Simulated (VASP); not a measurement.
CuAu, 2 atoms in the cell. The structure is tetragonal, space group P4/mmm (No. 123). The conventional cell has a = 2.856 Å, b = 2.856 Å, c = 3.670 Å, α = 90.00°, β = 90.00°, γ = 90.00°. Within 3.7 Å of Cu (site symmetry 4/mmm) lie 8 Au at 2.73 Å and 6 Cu at 2.86 to 3.67 Å. Within 3.7 Å of Au (site symmetry 4/mmm) lie 8 Cu at 2.73 Å and 6 Au at 2.86 to 3.67 Å.  This cell differs from its parent crystal: equal xx and yy strain of +2 %.

```yaml
Program: VASP 6.6.1
Task: electric field gradients
Functional: PBEsol
Potentials_or_basis: VASP PAW PBE potentials, release 64 (Cu, Au)
Cutoff: 520 eV
k_mesh: 13 × 13 × 10
Occupations: fermi-dirac, width 0.05 eV
Spin: no spin polarisation
Dipole_correction: no
Further_INCAR_settings: ALGO = Normal; EDIFF = 1e-08; NBANDS = 18
```

Potentials or basis: VASP PAW PBE potentials, release 64 (Cu, Au).

Command:

```bash
$ cat potpaw_PBE.64/Cu/POTCAR potpaw_PBE.64/Au/POTCAR > POTCAR
$ mpirun -np 1 vasp_std > vasp.out
```

Hardware: 1 thread of Intel Xeon 8481C, on a shared host.

Question: How long does it take, and how much memory?

Answer: It took 55 s on 1 thread of Intel Xeon 8481C (shared host), peak memory 0.22 GiB. Counts: scf iterations 15, k points 168.
